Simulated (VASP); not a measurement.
Input of a VASP 6.6.1 run:

The input INCAR:

```
PREC = Accurate ; ENCUT = 600
EDIFF = 1E-6 ; ISMEAR = 0
SIGMA = 0.1 ; LREAL = False
LASPH = True ; NELM = 120
ALGO = Normal ; ISIF = 2
LWAVE = False ; LCHARG = True
GGA = PE ; LELF = True
LVHAR = True ; NBANDS = 10
GGA_COMPAT = False
```

File KPOINTS:

```
Automatic mesh
0
Gamma
  10 10 10
```

The input POSCAR:

```
Fe
1.0
   -1.3793069714      1.3793069714      1.3793069714
    1.3793069714     -1.3793069714      1.3793069714
    1.3793069714      1.3793069714     -1.3793069714
Fe
1
Direct
    0.0000000000      0.0000000000      0.0000000000
```

Potentials or basis: VASP PAW PBE potentials, release 64 (Fe).

The run is started by

```bash
$ cat potpaw_PBE.64/Fe/POTCAR > POTCAR
$ mpirun -np 1 vasp_std > vasp.out
```

(1) Estimate the pressure.

(2) Predict the band gap on the k mesh.

Results:

(1) -0.6 GPa.

(2) zero (bands 4 and 5 overlap by 1.88 eV).

Caveat: the run has no spin polarisation.

Time and hardware: the PBE single point behind this needed 5.8 s of wall time on one MPI rank of Intel Xeon 8481C. The host was shared with other jobs.
